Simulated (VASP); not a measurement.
# GaP (Imm2) in VASP: a series of runs

GaP is run at these levels: PBE; tasks: single point.

Program: VASP 6.6.1. These are calculated values, not measurements. Logs are shortened: lines on timing, memory, paths and dates and some standing lists are left out, and cuts for length are marked.

### Step 1. The cell of the first run

Symmetry: Imm2, No. 44, orthorhombic system. Conventional cell: a = 3.776 Å, b = 4.009 Å, c = 5.505 Å, α = 90.00°, β = 90.00°, γ = 90.00°. Within 3.1 Å of Ga (site symmetry mm2) lie 4 P at 2.34 to 2.43 Å. Within 3.1 Å of P (site symmetry mm2) lie 4 Ga at 2.34 to 2.43 Å.

### Step 2. Single point, PBE (strain -0.0600 x Voigt [0, 0, 0, 1, 0, 0])

INCAR reads:

```
  PREC = Accurate
  ENCUT = 500
  EDIFF = 1E-6
  ISMEAR = 0
  SIGMA = 0.05
  LREAL = False
  LASPH = True
  NELM = 120
  ALGO = Normal
  ISIF = 2
  LWAVE = False
  LCHARG = False
  GGA = PE
  NBANDS = 16
  GGA_COMPAT = False
```

KPOINTS reads:

```
Automatic mesh
0
Gamma
  8 8 8
```

POSCAR reads:

```
GaP
1.0
    0.0000000000      2.6699607067      2.6699607067
    2.7525368110     -0.0825761043      2.7525368110
    2.7525368110      2.7525368110     -0.0825761043
Ga P
1 1
Direct
    0.0000000000      0.0000000000      0.0000000000
    0.7500000000      0.7500000000      0.7500000000
```

Potentials or basis: VASP PAW PBE potentials, release 64 (Ga_d, P).

The run is started by

```sh
> cat potpaw_PBE.64/Ga_d/POTCAR potpaw_PBE.64/P/POTCAR > POTCAR
> mpirun -np 1 vasp_std > vasp.out
```

OUTCAR:

```text
PREC = Accurate
   ENCUT = 500
   EDIFF = 1E-6
   ISMEAR = 0
   LREAL = False
   LASPH = True
   NELM = 120
   ISIF = 2
   GGA = PE

 ion  position               nearest neighbor table
   1  0.000  0.000  0.000-   2 2.34   2 2.34   2 2.43   2 2.43
   2  0.750  0.750  0.750-   1 2.34   1 2.34   1 2.43   1 2.43

  LATTYP: Found a body centered orthorhombic cell.
 ALAT       =     3.7758946424
 B/A-ratio  =     1.0618556701
 C/A-ratio  =     1.4579521261

  Lattice vectors:

 A1 = (  -2.7525368110,   0.0825761043,  -2.7525368110)
 A2 = (  -2.7525368110,  -0.0825761043,   2.7525368110)
 A3 = (   2.7525368110,   2.7525368110,  -0.0825761043)

Analysis of symmetry for initial positions (statically):
=====================================================================
 Subroutine PRICEL returns:
 Original cell was already a primitive cell.

 Routine SETGRP: Setting up the symmetry group for a
 body centered orthorhombic supercell.

 Subroutine GETGRP returns: Found  4 space group operations
 (whereof  4 operations were pure point group operations)
 out of a pool of  8 trial point group operations.

The static configuration has the point symmetry C_2v.

Analysis of symmetry for dynamics (positions and initial velocities):
=====================================================================
 Subroutine PRICEL returns:
 Original cell was already a primitive cell.

 Routine SETGRP: Setting up the symmetry group for a
 body centered orthorhombic supercell.

 Subroutine GETGRP returns: Found  4 space group operations
 (whereof  4 operations were pure point group operations)
 out of a pool of  8 trial point group operations.

The dynamic configuration has the point symmetry C_2v.

 Subroutine INISYM returns: Found  4 space group operations
 (whereof  4 operations are pure point group operations),
 and found     1 'primitive' translations

----------------------------------------------------------------------------------------

                                     Primitive cell

  volume of cell :      41.6714

  direct lattice vectors                    reciprocal lattice vectors
     0.000000000  2.669960707  2.669960707    -0.181650613  0.187268674  0.187268674
     2.752536811 -0.082576104  2.752536811     0.181650613 -0.176359819  0.176359819
     2.752536811  2.752536811 -0.082576104     0.181650613  0.176359819 -0.176359819

  length of vectors
     3.775894642  3.893550642  3.893550642     0.321148031  0.308549051  0.308549051

  position of ions in fractional coordinates (direct lattice)
     0.000000000  0.000000000  0.000000000
     0.750000000  0.750000000  0.750000000

  ion indices of the primitive-cell ions
   primitive index   ion index
                 1           1
                 2           2

----------------------------------------------------------------------------------------

 KPOINTS: Automatic mesh

Automatic generation of k-mesh.
 Grid dimensions read from file:
 generate k-points for:    8    8    8

 Generating k-lattice:

  Cartesian coordinates                     Fractional coordinates (reciprocal lattice)
    -0.022706327  0.023408584  0.023408584     0.125000000  0.000000000  0.000000000
     0.022706327 -0.022044977  0.022044977     0.000000000  0.125000000 -0.000000000
     0.022706327  0.022044977 -0.022044977     0.000000000 -0.000000000  0.125000000

  Length of vectors
     0.040143504  0.038568631  0.038568631

  Shift w.r.t. Gamma in fractional coordinates (k-lattice)
     0.000000000  0.000000000  0.000000000

 Subroutine IBZKPT returns following result:
 ===========================================

 Found     95 irreducible k-points:

 Following reciprocal coordinates:
            Coordinates               Weight
  0.000000  0.000000  0.000000      1.000000
  0.125000  0.000000  0.000000      4.000000
  0.250000  0.000000  0.000000      4.000000
  0.375000  0.000000  0.000000      4.000000
  0.500000  0.000000  0.000000      2.000000
  0.000000  0.125000 -0.000000      4.000000
[... 16 lines left out ...]
  0.125000  0.375000  0.000000      8.000000
  0.250000  0.375000  0.000000      8.000000
 [... further k-points ...]
   k-points           NKPTS =     95   k-points in BZ     NKDIM =     95   number of bands    NBANDS=     16
   number of dos      NEDOS =    301   number of ions     NIONS =      2
   total plane-waves  NPLWV =  21952
   dimension x,y,z NGX =    28 NGY =   28 NGZ =   28
   dimension x,y,z NGXF=    56 NGYF=   56 NGZF=   56
   ions per type =               1   1
   NGX,Y,Z   is equivalent  to a cutoff of  12.33, 11.96, 11.96 a.u.
   NGXF,Y,Z  is equivalent  to a cutoff of  24.66, 23.91, 23.91 a.u.
 SYSTEM =  unknown system
   PREC   = accura    normal or accurate (medium, high low for compatibility)
   ISTART =      0    job   : 0-new  1-cont  2-samecut
   ICHARG =      2    charge: 1-file 2-atom 10-const
   ISPIN  =      1    spin polarized calculation?
   LNONCOLLINEAR =      F non collinear calculations
   LSORBIT =      F    spin-orbit coupling
   LASPH  =      T    aspherical Exc in radial PAW
   ENCUT  =  500.0 eV  36.75 Ry    6.06 a.u.   6.88  7.10  7.10*2*pi/ulx,y,z
   NELM   =    120;   NELMIN=  2; NELMDL= -5     # of ELM steps
   EDIFF  = 0.1E-05   stopping-criterion for ELM
   LREAL  =      F    real-space projection
   EDIFFG = 0.1E-04   stopping-criterion for IOM
   NSW    =      0    number of steps for IOM
   IBRION =     -1    ionic relax: 0-MD 1-quasi-New 2-CG
   NFREE  =      0    steps in history (QN), initial steepest desc. (CG)
   ISIF   =      2    stress and relaxation
   ISYM   =      2    0-nonsym 1-usesym 2-fastsym
   POTIM  = 0.5000    time-step for ionic-motion
   TEBEG  =    0.0;   TEEND  =   0.0 temperature during run
   PSTRESS=    0.0 pullay stress
   NELECT =      18.0000    total number of electrons
   NUPDOWN=      -1.0000    fix difference up-down
   EMIN   =  10.00;   EMAX   =-10.00  energy-range for DOS
   EFERMI =   0.00;   METHOD = LEGACY
   ISMEAR =     0;   SIGMA  =   0.05  broadening in eV -4-tet -1-fermi 0-gaus
   EFERMI_NEDOS =   21; number of points for ismear=-14 and -15
   IALGO  =     38    algorithm
   IMIX   =      4    mixing-type and parameters
     AMIX     =   0.40;   BMIX     =  1.00
     AMIX_MAG =   1.60;   BMIX_MAG =  1.00
  volume/ion in A,a.u.               =      20.84       140.61
  Fermi-wavevector in a.u.,A,eV,Ry     =   1.237522  2.338577 20.836783  1.531460
  Thomas-Fermi vector in A             =   2.372085
   LORBIT       =      0    0 simple, 1 ext, 2 COOP (PROOUT), +10 PAW based schemes
   GGA     = PE    functional components
   LHFCALC =     F    Hartree Fock is set to
   AEXX    =    0.0000 exact exchange contribution
   IVDW    =     0    specifies the selected vdW correction
   LEPSILON=     F    determine dielectric tensor
   LRPA    =     F    only Hartree local field effects (RPA)
 non-spin polarized calculation
 Gauss-broadening in eV      SIGMA  =   0.05
  energy-cutoff  :      500.00
  volume of cell :       41.67
 maximum number of plane-waves:      1072
   NGX = 13   NGY = 15   NGZ = 15

 number of electron      17.9999991 magnetization

 Free energy of the ion-electron system (eV)
  ---------------------------------------------------
  ext. energy  EPLUGINS =         0.00000000
  ---------------------------------------------------
  free energy    TOTEN  =        -9.08658370 eV

  energy without entropy =       -9.08658370  energy(sigma->0) =       -9.08658370

 E-fermi :   4.7272     XC(G=0):  -9.7014

 val. band max:        4.4591535458   @ k =   0.0000   0.0000   0.0000
 cond. band min:       5.7009373488   @ k =   0.5000   0.0000   0.0000
 fundamental gap:      1.2417838030
 Fermi energy:         4.7271775775

 k-point     1 :       0.0000    0.0000    0.0000
  band No.  band energies     occupation
      1     -10.1578      2.00000
      2     -10.1541      2.00000
      3     -10.1448      2.00000
      4     -10.0604      2.00000
      5     -10.0588      2.00000
      6      -7.9229      2.00000
[... 8 lines left out ...]
     15      14.1143      0.00000
     16      14.1476      0.00000

 k-point     2 :       0.1250    0.0000    0.0000
  band No.  band energies     occupation
      1     -10.1716      2.00000
      2     -10.1476      2.00000
      3     -10.1402      2.00000
      4     -10.0600      2.00000
      5     -10.0594      2.00000
      6      -7.7172      2.00000
[... 8 lines left out ...]
     15      13.4556      0.00000
     16      14.0920      0.00000

 k-point     3 :       0.2500    0.0000    0.0000
  band No.  band energies     occupation
      1     -10.2005      2.00000
      2     -10.1363      2.00000
      3     -10.1305      2.00000
      4     -10.0593      2.00000
      5     -10.0574      2.00000
      6      -7.1310      2.00000
[... 8 lines left out ...]
     15      13.3897      0.00000
     16      14.1525      0.00000

 k-point     4 :       0.3750    0.0000    0.0000
  band No.  band energies     occupation
      1     -10.2269      2.00000
      2     -10.1282      2.00000
      3     -10.1236      2.00000
      4     -10.0563      2.00000
      5     -10.0516      2.00000
      6      -6.3039      2.00000
[... 8 lines left out ...]
     15      14.1716      0.00000
     16      14.8916      0.00000
[... 324 lines left out ...]
 k-point    22 :       0.0000    0.3750   -0.0000
  band No.  band energies     occupation
      1     -10.2087      2.00000
      2     -10.1385      2.00000
      3     -10.1302      2.00000
      4     -10.0587      2.00000
      5     -10.0530      2.00000
      6      -6.5187      2.00000
[... 8 lines left out ...]
     15      14.4654      0.00000
     16      14.7936      0.00000

 k-point    23 :       0.1250    0.3750    0.0000
  band No.  band energies     occupation
      1     -10.2094      2.00000
      2     -10.1350      2.00000
      3     -10.1255      2.00000
      4     -10.0641      2.00000
      5     -10.0530      2.00000
      6      -6.6032      2.00000
[... 8 lines left out ...]
     15      15.0981      0.00000
     16      15.4158      0.00000

 k-point    24 :       0.2500    0.3750    0.0000
  band No.  band energies     occupation
      1     -10.2287      2.00000
      2     -10.1171      2.00000
      3     -10.1119      2.00000
      4     -10.0765      2.00000
      5     -10.0480      2.00000
      6      -6.3631      2.00000
[... 8 lines left out ...]
     15      15.7034      0.00000
     16      17.4155      0.00000

 [... further k-points ...]
[... 5 lines left out ...]
  --------------------------------------------------------------------------------------
  -------------------------------------------------------------------------------------
  Total        0.0762383      0.1247636      0.1247636      0.0000000      1.2942162      0.0000000
  in kB        2.9312000      4.7968928      4.7968928      0.0000000     49.7598495      0.0000000
  external PRESSURE =       4.1749952 kB  Pullay stress =       0.0000000 kB

 VOLUME and BASIS-vectors are now :
 -----------------------------------------------------------------------------
  energy-cutoff  :      500.00
  volume of cell :       41.67
      direct lattice vectors                 reciprocal lattice vectors
     0.000000000  2.669960707  2.669960707    -0.181650613  0.187268674  0.187268674
     2.752536811 -0.082576104  2.752536811     0.181650613 -0.176359819  0.176359819
     2.752536811  2.752536811 -0.082576104     0.181650613  0.176359819 -0.176359819

 POSITION                                       TOTAL-FORCE (eV/Angst)
 -----------------------------------------------------------------------------------
      0.00000      0.00000      0.00000         0.400482      0.000000      0.000000
      4.12881      4.00494      4.00494        -0.400482     -0.000000     -0.000000
 -----------------------------------------------------------------------------------
    total drift:                                0.000011     -0.000001     -0.000000

  FREE ENERGIE OF THE ION-ELECTRON SYSTEM (eV)
  ---------------------------------------------------
  free  energy   TOTEN  =        -9.0865837003 eV

  energy  without entropy=       -9.0865837003  energy(sigma->0) =       -9.08658370
```

Run time: 81 s. Hardware: 1 thread of Intel Xeon 8259CL, shared host; peak memory 0.19 GiB.

What came out:

- Free energy: -9.0866 eV
- Pressure: 0.4 GPa
- Largest force: 0.400 eV/Å
- Band gap on the k mesh: 1.24 eV, indirect (least direct gap 1.39 eV)

Forces in eV/Å, atoms in the order of the input:
```
Ga   0.400  0.000  0.000
P   -0.400  0.000  0.000
```

Stress tensor (GPa, compression positive):
```
0.29 0.00 0.00
0.00 0.48 4.98
0.00 4.98 0.48
```

Levels at points of the mesh, in eV from the valence-band top:
| k point | band 6 | band 7 | band 8 | band 9 | band 10 | band 11 | band 12 | band 13 |
| --- | --- | --- | --- | --- | --- | --- | --- | --- |
| (0.00, 0.00, 0.00) | -12.38 | -0.18 | -0.14 | 0.00 | 1.39 | 3.40 | 3.92 | 4.23 |
| (0.50, 0.00, 0.00) | -10.25 | -6.61 | -1.32 | -1.28 | 1.24 | 4.31 | 4.76 | 8.03 |
| (0.00, 0.50, 0.00) | -10.57 | -6.53 | -1.05 | -1.03 | 1.72 | 4.52 | 4.99 | 8.20 |
| (0.50, 0.50, 0.00) | -9.54 | -6.72 | -2.68 | -2.67 | 1.62 | 1.75 | 9.87 | 10.13 |
| (0.00, 0.50, 0.50) | -9.58 | -6.71 | -2.95 | -2.38 | 1.33 | 2.07 | 10.22 | 10.36 |

Caveat: the cell differs from its parent crystal (strain -0.0600 x Voigt [0, 0, 0, 1, 0, 0]). A k mesh can miss the band edges.

### Step 3. Single point, PBE (strain +0.0450 x Voigt [0, 0, 0, 1, 0, 0])

INCAR reads:

```
SYSTEM = GaP
  PREC = Accurate
  ENCUT = 500
  EDIFF = 1E-6
  ISMEAR = 0
  SIGMA = 0.05
  LREAL = .FALSE.
  LASPH = .TRUE.
  NELM = 120
  ALGO = Normal
  ISIF = 2
  LWAVE = .FALSE.
  LCHARG = .FALSE.
  GGA = PE
  NBANDS = 16
  GGA_COMPAT = .FALSE.
```

KPOINTS reads:

```
regular mesh
0
G
  8 8 8
  0 0 0
```

POSCAR reads:

```
GaP
1.0
    0.0000000000      2.8144688892      2.8144688892
    2.7525368110      0.0619320782      2.7525368110
    2.7525368110      2.7525368110      0.0619320782
Ga P
1 1
Direct
    0.0000000000      0.0000000000      0.0000000000
    0.7500000000      0.7500000000      0.7500000000
```

Potentials or basis: VASP PAW PBE potentials, release 64 (Ga_d, P).

The run is started by

```sh
> cat potpaw_PBE.64/Ga_d/POTCAR potpaw_PBE.64/P/POTCAR > POTCAR
> mpirun -np 1 vasp_std > vasp.out
```

It took 85 s on 1 thread of Intel Xeon 8259CL, shared host; peak memory 0.2 GiB.

Results (log left out):

* Free energy: -9.1036 eV
* Pressure: 0.2 GPa
* Largest force: 0.299 eV/Å
* Band gap on the k mesh: 1.33 eV, indirect (least direct gap 1.46 eV)

Forces on the atoms (eV/Å):
```
Ga  -0.299  0.000  0.000
P    0.299  0.000  0.000
```

Stress tensor (GPa, compression positive):
```
 0.16  0.00  0.00
 0.00  0.27 -3.72
 0.00 -3.72  0.27
```

Levels at points of the mesh, in eV from the valence-band top:
```
           k point  band 7  band 8  band 9  band 10  band 11  band 12
(0.00, 0.00, 0.00)   -0.13   -0.09    0.00     1.46     3.52     3.89
(0.50, 0.00, 0.00)   -6.51   -1.05   -1.04     1.69     4.57     4.92
(0.00, 0.50, 0.00)   -6.57   -1.25   -1.23     1.33     4.41     4.75
(0.50, 0.50, 0.00)   -6.69   -2.65   -2.65     1.64     1.77    10.04
(0.00, 0.50, 0.50)   -6.68   -2.86   -2.43     1.44     2.00    10.26
```

Caveat: the cell differs from its parent crystal (strain +0.0450 x Voigt [0, 0, 0, 1, 0, 0]). A k mesh can miss the band edges.

(Part 1 of 2 ends here.)
